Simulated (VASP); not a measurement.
# Li3HO (Pm-3m) in VASP: elastic constants with PBEsol

Aim: the elastic constants of Li3HO with PBEsol.

Program: VASP 6.6.1. These are calculated values, not measurements. Logs are shortened: lines on timing, memory, paths and dates and some standing lists are left out, and cuts for length are marked.

### Step 1. The cell of the first run

It takes space group Pm-3m (No. 221, cubic). Conventional cell: a = 3.691 Å, b = 3.691 Å, c = 3.691 Å, α = 90.00°, β = 90.00°, γ = 90.00°. H (site symmetry m-3m) has 12 Li at 2.61 Å and 8 O at 3.20 Å within 3.4 Å. O (site symmetry m-3m) has 6 Li at 1.85 Å within 2.4 Å. Li (site symmetry 4/mmm) has 2 O at 1.85 Å within 2.4 Å.

### Step 2. Elastic constants, PBEsol

Contents of INCAR:

```
SYSTEM = Li3HO
ALGO     = Normal         ! electronic algorithm
EDIFF    = 1E-8           ! SCF threshold, eV
ENCUT    = 600            ! plane-wave cutoff, eV
GGA      = PS             ! functional
IBRION   = 6              ! ionic algorithm
ISIF     = 3              ! what is computed and relaxed
ISMEAR   = 0              ! smearing method
LASPH    = .TRUE.         ! aspherical terms in the spheres
LCHARG   = .FALSE.        ! write CHGCAR
LREAL    = .FALSE.        ! projectors in reciprocal space
LWAVE    = .FALSE.        ! write WAVECAR
NELM     = 60             ! most SCF steps
NFREE    = 2            
NSW      = 1              ! ionic steps
POTIM    = 0.015          ! step
PREC     = Accurate       ! precision mode
SIGMA    = 0.01           ! smearing width, eV
```

Contents of KPOINTS:

```
k-points
0
G
  6 6 6
  0 0 0
```

Contents of POSCAR:

```
Li3HO
1.0
    3.6910000000      0.0000000000      0.0000000000
    0.0000000000      3.6910000000      0.0000000000
    0.0000000000      0.0000000000      3.6910000000
H O Li
1 1 3
Direct
    0.0000000000      0.0000000000      0.0000000000
    0.5000000000      0.5000000000      0.5000000000
    0.5000000000      0.5000000000      0.0000000000
    0.5000000000      0.0000000000      0.5000000000
    0.0000000000      0.5000000000      0.5000000000
```

Potentials or basis: VASP PAW PBE potentials, release 64 (H, O, Li_sv).

Run with:

```sh
cat potpaw_PBE.64/H/POTCAR potpaw_PBE.64/O/POTCAR potpaw_PBE.64/Li_sv/POTCAR > POTCAR
mpirun -np 1 vasp_std > vasp.out
```

OUTCAR:

```text
SYSTEM = Li3HO
   EDIFF = 1E-8
   ENCUT = 600
   GGA = PS
   IBRION = 6
   ISIF = 3
   ISMEAR = 0
   LASPH = .TRUE.
   LREAL = .FALSE.
   NELM = 60
   NFREE = 2
   NSW = 1
   POTIM = 0.015
   PREC = Accurate

 ion  position               nearest neighbor table
   1  0.000  0.000  0.000-
   2  0.500  0.500  0.500-   3 1.85   4 1.85   5 1.85   3 1.85   4 1.85   5 1.85
   3  0.500  0.500  0.000-   2 1.85   2 1.85
   4  0.500  0.000  0.500-   2 1.85   2 1.85
   5  0.000  0.500  0.500-   2 1.85   2 1.85

  LATTYP: Found a simple cubic cell.
 ALAT       =     3.6910000000

  Lattice vectors:

 A1 = (   3.6910000000,   0.0000000000,   0.0000000000)
 A2 = (   0.0000000000,   3.6910000000,   0.0000000000)
 A3 = (   0.0000000000,   0.0000000000,   3.6910000000)

Analysis of symmetry for initial positions (statically):
=====================================================================
 Subroutine PRICEL returns:
 Original cell was already a primitive cell.

 Routine SETGRP: Setting up the symmetry group for a
 simple cubic supercell.

 Subroutine GETGRP returns: Found 48 space group operations
 (whereof 48 operations were pure point group operations)
 out of a pool of 48 trial point group operations.

The static configuration has the point symmetry O_h .

Analysis of symmetry for dynamics (positions and initial velocities):
=====================================================================
 Subroutine PRICEL returns:
 Original cell was already a primitive cell.

 Routine SETGRP: Setting up the symmetry group for a
 simple cubic supercell.

 Subroutine GETGRP returns: Found 48 space group operations
 (whereof 48 operations were pure point group operations)
 out of a pool of 48 trial point group operations.

The dynamic configuration has the point symmetry O_h .

 Subroutine INISYM returns: Found 48 space group operations
 (whereof 48 operations are pure point group operations),
 and found     1 'primitive' translations

----------------------------------------------------------------------------------------

                                     Primitive cell

  volume of cell :      50.2843

  direct lattice vectors                    reciprocal lattice vectors
     3.691000000  0.000000000  0.000000000     0.270929287  0.000000000  0.000000000
     0.000000000  3.691000000  0.000000000     0.000000000  0.270929287  0.000000000
     0.000000000  0.000000000  3.691000000     0.000000000  0.000000000  0.270929287

  length of vectors
     3.691000000  3.691000000  3.691000000     0.270929287  0.270929287  0.270929287

  position of ions in fractional coordinates (direct lattice)
     0.000000000  0.000000000  0.000000000
     0.500000000  0.500000000  0.500000000
     0.500000000  0.500000000  0.000000000
     0.500000000  0.000000000  0.500000000
     0.000000000  0.500000000  0.500000000

  ion indices of the primitive-cell ions
   primitive index   ion index
                 1           1
                 2           2
                 3           3
                 4           4
                 5           5

----------------------------------------------------------------------------------------

 KPOINTS: k-points

Automatic generation of k-mesh.
 Grid dimensions read from file:
 generate k-points for:    6    6    6

 Generating k-lattice:

[... 114 lines left out ...]
  Total        0.1226850      0.1226850      0.1226850      0.0000000      0.0000000      0.0000000
  in kB        3.9090391      3.9090391      3.9090391      0.0000000      0.0000000      0.0000000
  external PRESSURE =       3.9090391 kB  Pullay stress =       0.0000000 kB
[... 98 lines left out ...]
  FREE ENERGIE OF THE ION-ELECTRON SYSTEM (eV)
  ---------------------------------------------------
  free  energy   TOTEN  =       -20.2523773652 eV

  energy  without entropy=      -20.2523773652  energy(sigma->0) =      -20.25237737

[... ionic steps 4 to 18 ...]

--------------------------------------- Ionic step       19  -------------------------------------------

 number of electron      15.9999999 magnetization

------------------------ aborting loop because EDIFF is reached ----------------------------------------
[... 73 lines left out ...]
--------------------------------------- Ionic step       21  -------------------------------------------

 number of electron      15.9999999 magnetization

 Free energy of the ion-electron system (eV)
  ---------------------------------------------------
  ext. energy  EPLUGINS =         0.00000000
  ---------------------------------------------------
  free energy    TOTEN  =       -20.25757557 eV

  energy without entropy =      -20.25757557  energy(sigma->0) =      -20.25757557

 E-fermi :   0.5797     XC(G=0):  -8.5088

 val. band max:        0.4017018927   @ k =   0.5000   0.0000   0.0000
 cond. band min:       3.4570985097   @ k =   0.5000   0.5000   0.5000
 fundamental gap:      3.0553966170
 Fermi energy:         0.5796771004

 k-point     1 :       0.0000    0.0000    0.0000
  band No.  band energies     occupation
      1     -43.0223      2.00000
      2     -42.8944      2.00000
      3     -42.8939      2.00000
      4     -15.6040      2.00000
      5      -2.1970      2.00000
      6      -2.1954      2.00000
      7      -2.1954      2.00000
      8      -2.1091      2.00000
      9       8.7917      0.00000
     10       8.7924      0.00000
     11       8.7924      0.00000
     12       8.9339      0.00000
[... 331 lines left out ...]
 k-point    24 :       0.0000    0.1667    0.1667
  band No.  band energies     occupation
      1     -43.0069      2.00000
      2     -42.9036      2.00000
      3     -42.8975      2.00000
      4     -15.6601      2.00000
      5      -2.8968      2.00000
      6      -2.0943      2.00000
      7      -2.0914      2.00000
      8      -0.8609      2.00000
      9       6.6547      0.00000
     10       7.1715      0.00000
     11       8.8072      0.00000
     12       9.2246      0.00000

 [... further k-points ...]

------------------------ aborting loop because EDIFF is reached ----------------------------------------

  FORCE on cell =-STRESS in cart. coord.  units (eV):
  Direction    XX          YY          ZZ          XY          YZ          ZX
  --------------------------------------------------------------------------------------
  -------------------------------------------------------------------------------------
  Total        0.1233050      0.1233050      0.1314424      0.0000000     -0.0000000      0.0000000
  in kB        3.9287916      3.9287916      4.1880686      0.0000000     -0.0000000      0.0000000
  external PRESSURE =       4.0152173 kB  Pullay stress =       0.0000000 kB
[... 20 lines left out ...]
  FREE ENERGIE OF THE ION-ELECTRON SYSTEM (eV)
  ---------------------------------------------------
  free  energy   TOTEN  =       -20.2575755651 eV

  energy  without entropy=      -20.2575755651  energy(sigma->0) =      -20.25757557

 INTERNAL STRAIN TENSORS FROM STRAINED CELLS
 ============================================

 INTERNAL STRAIN TENSOR FOR ION    1 for displacements in x,y,z  (eV/Angst):
          X           Y           Z          XY          YZ          ZX
  --------------------------------------------------------------------------------
  x     0.00000     0.00000     0.00000     0.00000     0.00000    -0.00000
  y     0.00000     0.00000     0.00000    -0.00000     0.00000     0.00000
  z     0.00000     0.00000     0.00000     0.00000    -0.00000     0.00000

 INTERNAL STRAIN TENSORS FROM DISPLACED ATOMS
 ============================================

 INTERNAL STRAIN TENSOR FOR ION    1 for displacements in x,y,z  (eV/Angst):
          X           Y           Z          XY          YZ          ZX
  --------------------------------------------------------------------------------
  x     0.00000     0.00000     0.00000     0.00000     0.00000     0.00000
  y     0.00000     0.00000     0.00000     0.00000     0.00000     0.00000
  z     0.00000     0.00000     0.00000     0.00000     0.00000     0.00000

 INTERNAL STRAIN TENSOR FOR ION    5 for displacements in x,y,z  (eV/Angst):
          X           Y           Z          XY          YZ          ZX
  --------------------------------------------------------------------------------
  x     0.00000     0.00000     0.00000     0.00000     0.00000     0.00000
  y     0.00000     0.00000     0.00000     0.00000     0.00000     0.00000
  z     0.00000     0.00000     0.00000     0.00000     0.00000     0.00000

 Eigenvectors and eigenvalues of the dynamical matrix
 ----------------------------------------------------

   1 f  =   21.482810 THz   134.980477 2PiTHz  716.589410 cm-1    88.845724 meV
             X         Y         Z           dx          dy          dz
      0.000000  0.000000  0.000000    -0.009124    0.005886   -0.000000
      1.845500  1.845500  1.845500    -0.378956    0.244460   -0.000000
      1.845500  1.845500  0.000000    -0.083564    0.053906   -0.000000
      1.845500  0.000000  1.845500    -0.083564   -0.477754    0.000000
      0.000000  1.845500  1.845500     0.740600    0.053906    0.000000
[... 105 lines left out ...]
  15 f/i=    7.423506 THz    46.643266 2PiTHz  247.621517 cm-1    30.701141 meV
             X         Y         Z           dx          dy          dz
      0.000000  0.000000  0.000000    -0.463742    0.523426    0.002615
      1.845500  1.845500  1.845500    -0.229468    0.259000    0.001294
      1.845500  1.845500  0.000000     0.290454   -0.327835    0.000325
      1.845500  0.000000  1.845500     0.290454    0.064995   -0.001638
      0.000000  1.845500  1.845500    -0.057584   -0.327835   -0.001638

--------------------------------------------------------------------------------------------------------

 ELASTIC MODULI CONTR FROM IONIC RELAXATION (kBar)
 Direction    XX          YY          ZZ          XY          YZ          ZX
 --------------------------------------------------------------------------------
 XX           0.0000      0.0000      0.0000      0.0000      0.0000      0.0000
 YY           0.0000      0.0000      0.0000      0.0000      0.0000      0.0000
 ZZ           0.0000      0.0000      0.0000      0.0000      0.0000      0.0000
 XY           0.0000      0.0000      0.0000      0.0000      0.0000      0.0000
 YZ           0.0000      0.0000      0.0000      0.0000      0.0000      0.0000
 ZX           0.0000      0.0000      0.0000      0.0000      0.0000      0.0000
 --------------------------------------------------------------------------------

 TOTAL ELASTIC MODULI (kBar)
 Direction    XX          YY          ZZ          XY          YZ          ZX
 --------------------------------------------------------------------------------
 XX        1217.7805    197.3498    197.3498      0.0000      0.0000     -0.0000
 YY         197.3498   1217.7805    197.3498      0.0000      0.0000      0.0000
 ZZ         197.3498    197.3498   1217.7805      0.0000     -0.0000     -0.0000
 XY           0.0000      0.0000      0.0000    355.4628      0.0000      0.0000
 YZ           0.0000      0.0000     -0.0000      0.0000    355.4628      0.0000
 ZX          -0.0000      0.0000     -0.0000      0.0000      0.0000    355.4628
 --------------------------------------------------------------------------------
```

Wall time 4.6 min (1 thread of AMD EPYC 9R45 (Zen 5), shared host); peak memory 0.24 GiB.

What came out:

| Property | Result |
| --- | --- |
| Elastic constants C11, C12, C44 | 122, 20, 36 GPa |
| Voigt bulk modulus | 54 GPa |
| Highest phonon frequency at Γ, LO-TO splitting left out | 717 cm⁻¹ |
| Most unstable mode | 248i cm⁻¹ |

Phonon frequencies in cm⁻¹ (negative: imaginary):
```
              q point                                                  frequencies
(0.000, 0.000, 0.000)  -248 -248 -248 -1 -1 -1 156 156 156 543 543 543 717 717 717
```

Elastic tensor in Voigt notation (GPa, in the Cartesian axes of the cell as first typed):
```
122  20  20   0   0   0
 20 122  20   0   0   0
 20  20 122   0   0   0
  0   0   0  36   0   0
  0   0   0   0  36   0
  0   0   0   0   0  36
```

Clamped-ion elastic tensor (GPa):
```
122  20  20   0   0   0
 20 122  20   0   0   0
 20  20 122   0   0   0
  0   0   0  36   0   0
  0   0   0   0  36   0
  0   0   0   0   0  36
```

Note on the elastic constants: the cell is under a pressure of 0.39 GPa, the mean of the first three numbers on the first "in kB" line of OUTCAR. VASP's IBRION = 6 tables leave the pressure out of the nine constants of the upper-left block (C11, C12, …, C33). This is a convention, and it matters only for a stressed cell: the moduli and the test of stability need the slopes of stress against strain, which include it. So 0.39 GPa was added to those nine, and the others, such as C44, are unchanged. The table in the OUTCAR excerpt is as VASP printed it.

Caveat: the cutoff is under 1.25 times the usual one of these potentials, so pressure, stress and relaxed cells hold a basis-set (Pulay) error; some modes are imaginary; the PAW data sets were made with another functional, which shifts forces and pressure a little.
